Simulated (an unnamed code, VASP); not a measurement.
Os in VASP and in the unnamed code

```
Os
1.0
     2.71575    0.00000    0.00000
    -1.35787    2.35191    0.00000
     0.00000    0.00000    4.29071
Os
2
Direct
  0.33333 0.66667 0.25000
  0.66667 0.33333 0.75000
```

Change from the starting cell: volume scaled by 0.98.

Alike in both runs: task single point; functional PBE; k mesh 15 × 15 × 9; occupations fermi-dirac, width 0.05 eV; no spin polarisation.

|  | VASP | unnamed code |
| --- | --- | --- |
| version | VASP 6.6.1 | unnamed code |
| potentials or method | VASP PAW PBE potentials, release 64 (Os), cutoff 520 eV | all-electron LAPW, scalar-relativistic |

The unnamed code gave:

* pressure (GPa): 17.9
* traceless stress, the component that is largest in VASP (GPa): 1.02

**Question.** Estimate VASP's values.

**Answer.** Pressure (GPa): 18.2; traceless stress, the component that is largest in VASP (GPa): 0.94.

The unnamed code ran all-electron here, and VASP with PAW potentials.

Spin-orbit coupling is off throughout.

Run times:

- unnamed code: 73 s of wall time on 1 thread of an Arm Neoverse V2, started by `dft run input.yaml --threads 1 --pin off --max-ram 3072MiB --backend cpu --events-out ev --progress --plain --runs-dir out`.

Each time is that of a single run on a host shared with other jobs, which can slow it. A time includes anything else that the run computed. The unnamed code was a development build.
